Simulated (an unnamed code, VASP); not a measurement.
One calculation of BeS3, two programs

File INCAR:

```
SYSTEM = BeS3
PREC     = Accurate       ! precision mode
ENCUT    = 600            ! plane-wave cutoff, eV
EDIFF    = 1E-7           ! SCF threshold, eV
ISMEAR   = 0              ! smearing method
SIGMA    = 0.1            ! smearing width, eV
LREAL    = .False.        ! projectors in reciprocal space
LASPH    = .True.         ! aspherical terms in the spheres
NELM     = 120            ! most SCF steps
ALGO     = Normal         ! electronic algorithm
ISIF     = 3              ! what is computed and relaxed
LWAVE    = .False.        ! write WAVECAR
LCHARG   = .False.        ! write CHGCAR
GGA      = PE             ! functional
IBRION   = 2              ! ionic algorithm
NSW      = 90             ! ionic steps
EDIFFG   = -0.04          ! ionic threshold
GGA_COMPAT= .False.      
NELMIN   = 4
```

KPOINTS

```
regular mesh
0
Gamma
  4 4 4
  0 0 0
```

The input POSCAR:

```
BeS3
1.0
    0.0000000000      3.4311384582      3.4311384582
    3.4311384582      0.0000000000      3.4311384582
    3.4311384582      3.4311384582      0.0000000000
Be S
1 3
Direct
    0.0000000000      0.0000000000      0.0000000000
    0.5000000000      0.5000000000      0.5000000000
    0.2500000000      0.2500000000      0.2500000000
    0.7500000000      0.7500000000      0.7500000000
```

Input for the unnamed code:

```yaml
crystal:
  lattice:
    - [0.0, 3.4311384582, 3.4311384582]
    - [3.4311384582, 0.0, 3.4311384582]
    - [3.4311384582, 3.4311384582, 0.0]
  atoms:
    - { symbol: Be, position: [0.0, 0.0, 0.0] }
    - { symbol: S, position: [0.5, 0.5, 0.5] }
    - { symbol: S, position: [0.25, 0.25, 0.25] }
    - { symbol: S, position: [0.75, 0.75, 0.75] }
basis:
  ecutwfc: 420
kpoints:
  mp_grid: { grid: [4, 4, 4] }
hamiltonian:
  xc: pbe
scf:
  occupations: { method: gaussian, width: 0.1 }
  lower_state_search: "off"
output:
  forces: true
  stress: true
  eigenvalues: true
relax:
  adjacent_minimum: "off"
  f_tol: 0.04
  max_steps: 70
  cell: { stress_tol: 0.4 }
```

Alike in both runs: task relaxation of cell and atoms; functional PBE; k mesh 4 × 4 × 4; occupations gaussian, width 0.1 eV; no spin polarisation.

```csv
,VASP,unnamed code
version,VASP 6.6.1,unnamed code
potentials or method,"VASP PAW PBE potentials, release 64 (Be, S), cutoff 600 eV","scalar-relativistic, plane waves, PAW"
valence electrons in the cell,20,20
```

```tsv
	VASP	unnamed code	unnamed code less VASP
gap on the k mesh at the Fermi level, each at its own relaxed structure (eV)	none	none	-
relaxed volume (Å³/atom)	14.15	14.18	+0.031
relaxed cell length with the largest relative difference (Å)	4.309	4.313	+0.0032
```

A gap of «none» marks a metal or a gap that the smearing closes.

The k mesh is coarse, so the values compare programs but aren't converged. Noted on VASP's run: the volume moved by over 15 %.

Time and hardware:

|  | unnamed code | VASP |
| --- | --- | --- |
| wall time | 5.2 s | not given |
| run on | 1 thread | 1 core |
| processor | Intel Xeon Platinum 8488C (Sapphire Rapids) | Intel Xeon 8259CL |
| launch command | `dft run input.yaml --threads 1 --pin off --max-ram 2560MiB --backend cpu --events-out ev --progress --plain --runs-dir out` | `mpirun -np 1 vasp_std > vasp.out` |

Each time is that of a single run on a host shared with other jobs, which can slow it. The unnamed code's time covers its whole relaxation, of 6 steps. The unnamed code was a development build.
